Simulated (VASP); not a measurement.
# In3Cu (Pm-3m) in VASP: a series of runs

Runs on In3Cu. Level: LDA. Tasks: single point, relaxation of cell and atoms.

All numbers are computed with VASP 6.6.1; they aren't measurements. Logs are shortened: lines on timing, memory, paths and dates and some standing lists are left out, and cuts for length are marked.

## 1. The cell of the first run

Symmetry: Pm-3m, No. 221, cubic system. The conventional cell has a = 4.767 Å, b = 4.767 Å, c = 4.767 Å, α = 90.00°, β = 90.00°, γ = 90.00°. Within 3.1 Å of Cu (site symmetry m-3m) lie 6 In at 2.38 Å. In (site symmetry 4/mmm) has 2 Cu at 2.38 Å within 3.1 Å.

## 2. Single point, LDA

Contents of INCAR:

```
PREC = Accurate ; ENCUT = 600
EDIFF = 1E-6 ; ISMEAR = -1
SIGMA = 0.1 ; LREAL = F
LASPH = T ; NELM = 120
ALGO = Normal ; ISIF = 2
LWAVE = F ; LCHARG = T
GGA = CA ; LELF = T
LVHAR = T ; NBANDS = 33
GGA_COMPAT = F
```

Contents of KPOINTS:

```
Automatic mesh
0
Gamma
  5 5 5
```

Contents of POSCAR:

```
In3Cu
1.0
    4.7669302875      0.0000000000      0.0000000000
    0.0000000000      4.7669302875      0.0000000000
    0.0000000000      0.0000000000      4.7669302875
Cu In
1 3
Direct
    0.0000000000      0.0000000000      0.0000000000
    0.5000000000      0.0000000000      0.0000000000
    0.0000000000      0.0000000000      0.5000000000
    0.0000000000      0.5000000000      0.0000000000
```

Potentials or basis: VASP PAW LDA potentials, release 64 (Cu, In_d).

Run with:

```console
$ cat potpaw_LDA.64/Cu/POTCAR potpaw_LDA.64/In_d/POTCAR > POTCAR
$ mpirun -np 1 vasp_std > vasp.out
```

OUTCAR:

```text
PREC = Accurate
   ENCUT = 600
   EDIFF = 1E-6
   ISMEAR = -1
   LREAL = F
   LASPH = T
   NELM = 120
   ISIF = 2
   GGA = CA

 ion  position               nearest neighbor table
   1  0.000  0.000  0.000-   2 2.38   3 2.38   4 2.38   3 2.38   4 2.38   2 2.38
   2  0.500  0.000  0.000-   1 2.38   1 2.38   4 3.37   3 3.37   4 3.37   3 3.37   3 3.37   4 3.37
                             3 3.37   4 3.37
   3  0.000  0.000  0.500-   1 2.38   1 2.38   4 3.37   2 3.37   2 3.37   4 3.37   4 3.37   4 3.37
                             2 3.37   2 3.37
   4  0.000  0.500  0.000-   1 2.38   1 2.38   3 3.37   3 3.37   2 3.37   2 3.37   3 3.37   3 3.37
                             2 3.37   2 3.37

  LATTYP: Found a simple cubic cell.
 ALAT       =     4.7669302875

  Lattice vectors:

 A1 = (   4.7669302875,   0.0000000000,   0.0000000000)
 A2 = (   0.0000000000,   4.7669302875,   0.0000000000)
 A3 = (   0.0000000000,   0.0000000000,   4.7669302875)

Analysis of symmetry for initial positions (statically):
=====================================================================
 Subroutine PRICEL returns:
 Original cell was already a primitive cell.

 Routine SETGRP: Setting up the symmetry group for a
 simple cubic supercell.

 Subroutine GETGRP returns: Found 48 space group operations
 (whereof 48 operations were pure point group operations)
 out of a pool of 48 trial point group operations.

The static configuration has the point symmetry O_h .

Analysis of symmetry for dynamics (positions and initial velocities):
=====================================================================
 Subroutine PRICEL returns:
 Original cell was already a primitive cell.

 Routine SETGRP: Setting up the symmetry group for a
 simple cubic supercell.

 Subroutine GETGRP returns: Found 48 space group operations
 (whereof 48 operations were pure point group operations)
 out of a pool of 48 trial point group operations.

The dynamic configuration has the point symmetry O_h .

 Subroutine INISYM returns: Found 48 space group operations
 (whereof 48 operations are pure point group operations),
 and found     1 'primitive' translations

----------------------------------------------------------------------------------------

                                     Primitive cell

  volume of cell :     108.3219

  direct lattice vectors                    reciprocal lattice vectors
     4.766930288  0.000000000  0.000000000     0.209778608  0.000000000  0.000000000
     0.000000000  4.766930288  0.000000000     0.000000000  0.209778608  0.000000000
     0.000000000  0.000000000  4.766930288     0.000000000  0.000000000  0.209778608

  length of vectors
     4.766930288  4.766930288  4.766930288     0.209778608  0.209778608  0.209778608

  position of ions in fractional coordinates (direct lattice)
     0.000000000  0.000000000  0.000000000
     0.500000000  0.000000000  0.000000000
     0.000000000  0.000000000  0.500000000
     0.000000000  0.500000000  0.000000000

  ion indices of the primitive-cell ions
   primitive index   ion index
                 1           1
                 2           2
                 3           3
                 4           4

----------------------------------------------------------------------------------------

 KPOINTS: Automatic mesh

Automatic generation of k-mesh.
 Grid dimensions read from file:
 generate k-points for:    5    5    5

 Generating k-lattice:

  Cartesian coordinates                     Fractional coordinates (reciprocal lattice)
     0.041955722  0.000000000  0.000000000     0.200000000  0.000000000  0.000000000
     0.000000000  0.041955722  0.000000000     0.000000000  0.200000000  0.000000000
     0.000000000  0.000000000  0.041955722     0.000000000  0.000000000  0.200000000

  Length of vectors
     0.041955722  0.041955722  0.041955722

  Shift w.r.t. Gamma in fractional coordinates (k-lattice)
     0.000000000  0.000000000  0.000000000

 Subroutine IBZKPT returns following result:
 ===========================================

 Found     10 irreducible k-points:

 Following reciprocal coordinates:
            Coordinates               Weight
  0.000000  0.000000  0.000000      1.000000
  0.200000  0.000000  0.000000      6.000000
  0.400000  0.000000  0.000000      6.000000
  0.200000  0.200000  0.000000     12.000000
  0.400000  0.200000  0.000000     24.000000
  0.400000  0.400000  0.000000     12.000000
  0.200000  0.200000  0.200000      8.000000
  0.400000  0.200000  0.200000     24.000000
  0.400000  0.400000  0.200000     24.000000
  0.400000  0.400000  0.400000      8.000000
   k-points           NKPTS =     10   k-points in BZ     NKDIM =     10   number of bands    NBANDS=     33
   number of dos      NEDOS =    301   number of ions     NIONS =      4
   total plane-waves  NPLWV =  64000
   dimension x,y,z NGX =    40 NGY =   40 NGZ =   40
   dimension x,y,z NGXF=    80 NGYF=   80 NGZF=   80
   ions per type =               1   3
   NGX,Y,Z   is equivalent  to a cutoff of  13.95, 13.95, 13.95 a.u.
   NGXF,Y,Z  is equivalent  to a cutoff of  27.90, 27.90, 27.90 a.u.
 SYSTEM =  unknown system
   PREC   = accura    normal or accurate (medium, high low for compatibility)
   ISTART =      0    job   : 0-new  1-cont  2-samecut
   ICHARG =      2    charge: 1-file 2-atom 10-const
   ISPIN  =      1    spin polarized calculation?
   LNONCOLLINEAR =      F non collinear calculations
   LSORBIT =      F    spin-orbit coupling
   LASPH  =      T    aspherical Exc in radial PAW
   ENCUT  =  600.0 eV  44.10 Ry    6.64 a.u.   9.52  9.52  9.52*2*pi/ulx,y,z
   NELM   =    120;   NELMIN=  2; NELMDL= -5     # of ELM steps
   EDIFF  = 0.1E-05   stopping-criterion for ELM
   LREAL  =      F    real-space projection
[... 7 lines left out ...]
   TEBEG  =    0.0;   TEEND  =   0.0 temperature during run
   PSTRESS=    0.0 pullay stress
   NELECT =      50.0000    total number of electrons
   NUPDOWN=      -1.0000    fix difference up-down
   EMIN   =  10.00;   EMAX   =-10.00  energy-range for DOS
   EFERMI =   0.00;   METHOD = LEGACY
   ISMEAR =    -1;   SIGMA  =   0.10  broadening in eV -4-tet -1-fermi 0-gaus
   EFERMI_NEDOS =   21; number of points for ismear=-14 and -15
   IALGO  =     38    algorithm
   IMIX   =      4    mixing-type and parameters
     AMIX     =   0.40;   BMIX     =  1.00
     AMIX_MAG =   1.60;   BMIX_MAG =  1.00
  volume/ion in A,a.u.               =      27.08       182.75
  Fermi-wavevector in a.u.,A,eV,Ry     =   1.265201  2.390882 21.779286  1.600732
  Thomas-Fermi vector in A             =   2.398466
   LORBIT       =      0    0 simple, 1 ext, 2 COOP (PROOUT), +10 PAW based schemes
   GGA     = CA    functional components
   LHFCALC =     F    Hartree Fock is set to
   AEXX    =    0.0000 exact exchange contribution
   IVDW    =     0    specifies the selected vdW correction
   LEPSILON=     F    determine dielectric tensor
   LRPA    =     F    only Hartree local field effects (RPA)
 non-spin polarized calculation
  energy-cutoff  :      600.00
  volume of cell :      108.32
 maximum number of plane-waves:      3695
 NGX is ok and might be reduce to    40

 number of electron      50.0000006 magnetization

 Free energy of the ion-electron system (eV)
  ---------------------------------------------------
  ext. energy  EPLUGINS =         0.00000000
  ---------------------------------------------------
  free energy    TOTEN  =       -12.86152370 eV

  energy without entropy =      -12.76659405  energy(sigma->0) =      -12.81405887

 E-fermi :   5.6464     XC(G=0):  -9.6252

 val. band max:        5.6297236498   @ k =   0.4000   0.2000   0.2000
 cond. band min:       5.8170310006   @ k =   0.4000   0.2000   0.2000
 fundamental gap:      0.1873073508
 Fermi energy:         5.6464308993

 k-point     1 :       0.0000    0.0000    0.0000
  band No.  band energies     occupation
      1      -9.7073      2.00000
      2      -9.4580      2.00000
      3      -9.4580      2.00000
      4      -9.4580      2.00000
      5      -9.3063      2.00000
      6      -9.3063      2.00000
[... 25 lines left out ...]
     32      10.6013      0.00000
     33      10.6013      0.00000

 k-point     2 :       0.2000    0.0000    0.0000
  band No.  band energies     occupation
      1      -9.6625      2.00000
      2      -9.4520      2.00000
      3      -9.4109      2.00000
      4      -9.4109      2.00000
      5      -9.3069      2.00000
      6      -9.3054      2.00000
[... 25 lines left out ...]
     32      10.4290      0.00000
     33      10.4290      0.00000

 k-point     3 :       0.4000    0.0000    0.0000
  band No.  band energies     occupation
      1      -9.5878      2.00000
      2      -9.4419      2.00000
      3      -9.3093      2.00000
      4      -9.3041      2.00000
      5      -9.2885      2.00000
      6      -9.2885      2.00000
[... 25 lines left out ...]
     32      10.6630      0.00000
     33      11.3300      0.00000

 k-point     4 :       0.2000    0.2000    0.0000
  band No.  band energies     occupation
      1      -9.6200      2.00000
      2      -9.4180      2.00000
      3      -9.3927      2.00000
      4      -9.3826      2.00000
      5      -9.3104      2.00000
      6      -9.2996      2.00000
[... 25 lines left out ...]
     32       9.6013      0.00000
     33      11.0046      0.00000

 k-point     5 :       0.4000    0.2000    0.0000
  band No.  band energies     occupation
      1      -9.5466      2.00000
      2      -9.3997      2.00000
      3      -9.3411      2.00000
      4      -9.3203      2.00000
      5      -9.2807      2.00000
      6      -9.2642      2.00000
[... 100 lines left out ...]
 k-point     8 :       0.4000    0.2000    0.2000
  band No.  band energies     occupation
      1      -9.5186      2.00000
      2      -9.3647      2.00000
      3      -9.3496      2.00000
      4      -9.3420      2.00000
      5      -9.2709      2.00000
      6      -9.2703      2.00000
[... 25 lines left out ...]
     32      11.2437      0.00000
     33      11.4500      0.00000

 k-point     9 :       0.4000    0.4000    0.2000
  band No.  band energies     occupation
      1      -9.4636      2.00000
      2      -9.3791      2.00000
      3      -9.3751      2.00000
      4      -9.2801      2.00000
      5      -9.2726      2.00000
      6      -9.2450      2.00000
[... 25 lines left out ...]
     32      11.8068      0.00000
     33      12.9456      0.00000

 k-point    10 :       0.4000    0.4000    0.4000
  band No.  band energies     occupation
      1      -9.4445      2.00000
      2      -9.4071      2.00000
      3      -9.4071      2.00000
      4      -9.2734      2.00000
      5      -9.2734      2.00000
      6      -9.2556      2.00000
[... 25 lines left out ...]
     32      13.4005      0.00000
     33      13.4005      0.00000

------------------------ aborting loop because EDIFF is reached ----------------------------------------

  FORCE on cell =-STRESS in cart. coord.  units (eV):
  Direction    XX          YY          ZZ          XY          YZ          ZX
  --------------------------------------------------------------------------------------
  -------------------------------------------------------------------------------------
  Total        3.4668386      3.4668386      3.4668386      0.0000000      0.0000000     -0.0000000
  in kB       51.2776134     51.2776134     51.2776134      0.0000000      0.0000000     -0.0000000
  external PRESSURE =      51.2776134 kB  Pullay stress =       0.0000000 kB

 VOLUME and BASIS-vectors are now :
 -----------------------------------------------------------------------------
  energy-cutoff  :      600.00
  volume of cell :      108.32
      direct lattice vectors                 reciprocal lattice vectors
     4.766930288  0.000000000  0.000000000     0.209778608  0.000000000  0.000000000
     0.000000000  4.766930288  0.000000000     0.000000000  0.209778608  0.000000000
     0.000000000  0.000000000  4.766930288     0.000000000  0.000000000  0.209778608

 POSITION                                       TOTAL-FORCE (eV/Angst)
 -----------------------------------------------------------------------------------
      0.00000      0.00000      0.00000         0.000000      0.000000      0.000000
      2.38347      0.00000      0.00000         0.000000      0.000000      0.000000
      0.00000      0.00000      2.38347         0.000000      0.000000      0.000000
      0.00000      2.38347      0.00000         0.000000      0.000000      0.000000
 -----------------------------------------------------------------------------------
    total drift:                               -0.000000     -0.000000     -0.000000

  FREE ENERGIE OF THE ION-ELECTRON SYSTEM (eV)
  ---------------------------------------------------
  free  energy   TOTEN  =       -12.8615236968 eV

  energy  without entropy=      -12.7665940464  energy(sigma->0) =      -12.81405887
```

Run time: 62 s. Hardware: 1 thread of AMD EPYC (Zen 3), shared host; peak memory 0.18 GiB.

Results:

| Property | Result |
| --- | --- |
| Free energy | -12.8615 eV |
| Pressure | 5.1 GPa |
| Band gap on the k mesh | zero (bands 25 and 26 overlap by 2.47 eV) |

Levels at points of the mesh, in eV from the Fermi level:
```csv
k point,band 22,band 23,band 24,band 25,band 26,band 27,band 28,band 29
"(0.00, 0.00, 0.00)",-2.42,-2.42,-2.42,-1.22,-1.22,1.78,4.02,4.02
```

Caveat: the cell stands under pressure; spin-orbit coupling is left out, which moves the levels of the heavy elements.

## 3. Relaxation of cell and atoms, LDA, target pressure 5 GPa, at which the enthalpy is minimised

This run uses another cell than the first one, of 22.48 Å³/atom.

Contents of INCAR:

```
SYSTEM = In3Cu
PREC = Accurate
ENCUT = 600
EDIFF = 1E-7
ISMEAR = -1
SIGMA = 0.1
LREAL = .False.
LASPH = .True.
NELM = 120
ALGO = Normal
ISIF = 3
LWAVE = .False.
LCHARG = .False.
GGA = CA
IBRION = 2
NSW = 60
EDIFFG = -0.03
PSTRESS = 50.0
GGA_COMPAT = .False.
NELMIN = 4
```

Contents of KPOINTS:

```
Automatic mesh
0
Gamma
  5 5 5
  0 0 0
```

Contents of POSCAR:

```
In3Cu
1.0
    4.4800000000      0.0000000000      0.0000000000
    0.0000000000      4.4800000000      0.0000000000
    0.0000000000      0.0000000000      4.4800000000
Cu In
1 3
Direct
    0.0000000000      0.0000000000      0.0000000000
    0.0000000000      0.5000000000      0.5000000000
    0.5000000000      0.0000000000      0.5000000000
    0.5000000000      0.5000000000      0.0000000000
```

Potentials or basis: VASP PAW LDA potentials, release 64 (Cu, In_d).

Run with:

```console
$ cat potpaw_LDA.64/Cu/POTCAR potpaw_LDA.64/In_d/POTCAR > POTCAR
$ mpirun -np 1 vasp_std > vasp.out
```

Wall time 2.1 min (1 thread of Intel Xeon 8481C, shared host); peak memory 0.2 GiB.

Results (log left out):

| Property | Result |
| --- | --- |
| Free energy | -13.5048 eV |
| Relaxed volume | 19.11 Å³/atom |
| Relaxed cell | a = 4.244 Å, b = 4.244 Å, c = 4.244 Å, α = 90.00°, β = 90.00°, γ = 90.00° |
| Space group after relaxing (to 0.1 Å) | Pm-3m (No. 221) |
| Energy change on relaxing (the run minimises the enthalpy) | -10.2 meV/atom |
| Ionic steps | 3 |
| Pressure after relaxing | 5.1 GPa |
| Band gap on the k mesh | zero (bands 25 and 26 overlap by 3.21 eV) |

Step by step:
```csv
step,energy change (eV),largest force (eV/Å),pressure (GPa),volume (Å³)
1,0.0000,0.0000,-4.59,89.92
2,0.0805,0.0000,8.50,73.52
3,-0.0409,0.0000,5.06,76.42
```

Final structure:
```yaml
crystal:
  lattice:
    - [4.24364, 0.00000, 0.00000]
    - [0.00000, 4.24364, 0.00000]
    - [0.00000, 0.00000, 4.24364]
  atoms:
    - { symbol: Cu, position: [0.00000, 0.00000, 0.00000] }
    - { symbol: In, position: [0.00000, 0.50000, 0.50000] }
    - { symbol: In, position: [0.50000, 0.00000, 0.50000] }
    - { symbol: In, position: [0.50000, 0.50000, 0.00000] }
```

Levels at points of the mesh, in eV from the Fermi level:
```tsv
k point	band 22	band 23	band 24	band 25	band 26	band 27	band 28	band 29
(0.00, 0.00, 0.00)	-2.46	-2.46	-2.46	-0.39	-0.39	0.67	5.45	5.45
```

Caveat: the cell is relaxed towards a set pressure, so the run minimises the enthalpy, not the energy; the volume moved by over 15 % at a fixed basis, so the end points are rough; spin-orbit coupling is left out, which moves the levels of the heavy elements.

The gap in the log of VASP goes by the Fermi energy; the results here count the filled bands.